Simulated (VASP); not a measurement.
Here is a VASP 6.6.1 calculation.

The input POSCAR:

```
AlGaN2
1.0
    1.5677238933      0.9051258118      5.1201613624
   -1.5677238933      0.9051258118      5.1201613624
    0.0000000000     -1.8102516236      5.1201613624
Al Ga N
1 1 2
Direct
    1.0002576468      0.0002576468      0.0002576468
    0.4997971946      0.4997971946      0.4997971946
    0.3723428200      0.3723428200      0.3723428200
    0.8776023385      0.8776023385      0.8776023385
```

INCAR.step1

```
ALGO = Normal ; EDIFF = 1E-5
ENCUT = 660 ; GGA = PE
GGA_COMPAT = F ; ISMEAR = 0
LASPH = T ; LCHARG = F
LREAL = F ; LWAVE = T
NBANDS = 21 ; NELM = 120
PREC = Accurate ; SIGMA = 0.01
```

The input INCAR.step2:

```
ALGO = Normal ; EDIFF = 1E-6
ENCUT = 660 ; GGA_COMPAT = F
ISIF = 2 ; ISMEAR = 0
ISTART = 1 ; LASPH = T
LCHARG = T ; LELF = T
LMIXTAU = T ; LREAL = F
LVHAR = T ; LWAVE = F
METAGGA = R2SCAN ; NBANDS = 21
NELM = 120 ; PREC = Accurate
SIGMA = 0.01
```

File KPOINTS:

```
k-points
0
Gamma
  6 6 6
```

Potentials or basis: VASP PAW PBE potentials, release 64 (Al, Ga_d, N).

The run is started by

```console
$ cat potpaw_PBE.64/Al/POTCAR potpaw_PBE.64/Ga_d/POTCAR potpaw_PBE.64/N/POTCAR > POTCAR
$ cp INCAR.step1 INCAR
$ mpirun -np 1 vasp_std > vasp.out
$ cp INCAR.step2 INCAR
$ mpirun -np 1 vasp_std > vasp.out
```

Q: Estimate the band gap on the k mesh.

A: 3.22 eV, direct.

Q: What does it give for the largest force?

A: 0.085 eV/Å.

Q: Estimate the pressure.

A: 0.4 GPa.

Forces on the atoms (eV/Å):
```
Al   0.000  0.000  0.001
Ga   0.000  0.000 -0.012
N    0.000  0.000 -0.074
N    0.000  0.000  0.085
```

Caveat: the PAW data sets were made with another functional, which shifts forces and pressure a little. r2SCAN opens gaps a little over a GGA but as a rule still falls short of measured ones.

Cost: the r2SCAN single point behind this (4 atoms in its input) took 4.4 min of wall time on one MPI rank of Intel Xeon Platinum 8375C (Ice Lake). The host was shared with other jobs, which can slow a run.
